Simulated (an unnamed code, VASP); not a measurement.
**RbNa3Te2: VASP beside the unnamed code**

```xyz
6
Lattice="4.3611 0.0000 0.0000 -2.1805 3.7768 0.0000 0.0000 0.0000 10.7581" Properties=species:S:1:pos:R:3 pbc="T T T"
Rb    0.0000    0.0000    0.0000
Na    0.0000    2.5179    1.7832
Na    2.1805    1.2589    8.9749
Na    0.0000    0.0000    5.3791
Te    0.0000    2.5179    7.1936
Te    2.1805    1.2589    3.5645
```

Change from the starting cell: species swapped into the InSn2Te3 type (P-3m1, No. 164).

Alike in both runs: task relaxation of cell and atoms; functional PBE; k mesh 6 × 6 × 2; occupations gaussian, width 0.1 eV; no spin polarisation.

```csv
,VASP,unnamed code
version,VASP 6.6.1,unnamed code
potentials or method,"VASP PAW PBE potentials, release 64 (Rb_sv, Na_pv, Te)","scalar-relativistic, plane waves, PAW"
plane-wave cutoff (eV),600,420
valence electrons in the cell,42,68
```

VASP gave:

```
gap on the k mesh at the Fermi level, each at its own relaxed structure (eV)  : 1.67
relaxed volume (Å³/atom)                                                      : 34.38
relaxed length of the cell vector where the two differ most in proportion (Å) : 5.255
```

Task: What did the unnamed code give for the same quantities?

Result: gap on the k mesh at the Fermi level, each at its own relaxed structure (eV): 1.74; relaxed volume (Å³/atom): 34.09; relaxed length of the cell vector where the two differ most in proportion (Å): 5.221.

VASP's potentials hold 42 valence electrons a cell and the unnamed code's 68, so a difference there can come from the potentials and not from the codes.

Spin-orbit coupling is off throughout. Noted on VASP's run: the volume moved by over 15 %.

Time and hardware:

- unnamed code: 147 s of wall time on 1 thread of an Intel Xeon Platinum 8259CL (Skylake/Cascade Lake), started by `dft run input.yaml --threads 1 --pin off --max-ram 2560MiB --backend cpu --events-out ev --progress --plain --runs-dir out`.

Each run was timed once on a host shared with other jobs, which can slow it. The unnamed code's time covers its whole relaxation, of 16 steps. The unnamed code was a development build. These times show the scale of the cost.
